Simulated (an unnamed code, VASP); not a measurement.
## InP in VASP and in the unnamed code

```
In P
1.0
     0.00000    3.24102    2.87070
     2.87070    0.00000    2.87070
     2.87070    3.24102    0.00000
In P
1 1
Cartesian
  0.0000 0.0000 0.0000
  4.3061 4.8615 4.3061
```

Alike in both runs: task single point; functional LDA; k mesh 12 × 12 × 12; occupations gaussian, width 0.05 eV; no spin polarisation.

|  | VASP | unnamed code |
| --- | --- | --- |
| version | VASP 6.6.1 | unnamed code |
| potentials or method | VASP PAW LDA potentials, release 64 (In_d, P), cutoff 520 eV | scalar-relativistic, plane waves, PAW |
| valence electrons in the cell | 18 | 18 |

|  | VASP | unnamed code | unnamed code less VASP |
| --- | --- | --- | --- |
| gap on the k mesh at the Fermi level (eV) | none | none | - |
| pressure (GPa) | -4.8 | -4.8 | 0.00 |
| traceless stress, the component that is largest in VASP (GPa) | -4.40 | -4.40 | 0.000 |

LDA's correlation is that of Perdew and Zunger in VASP and of Perdew and Wang (1992) in the unnamed code. A gap of «none» marks a metal or a gap that the smearing closes.

Time and hardware:

- unnamed code: 5.3 s of wall time on 1 thread of an Intel Xeon 6975P-C (Granite Rapids), started by `dft run input.yaml --threads 1 --pin off --max-ram 2048MiB --backend cpu --events-out ev --progress --plain --runs-dir out`.

Each run was timed once on a host shared with other jobs, which can slow it. A time includes anything else that the run computed. The unnamed code was a development build. These times show the scale of the cost.
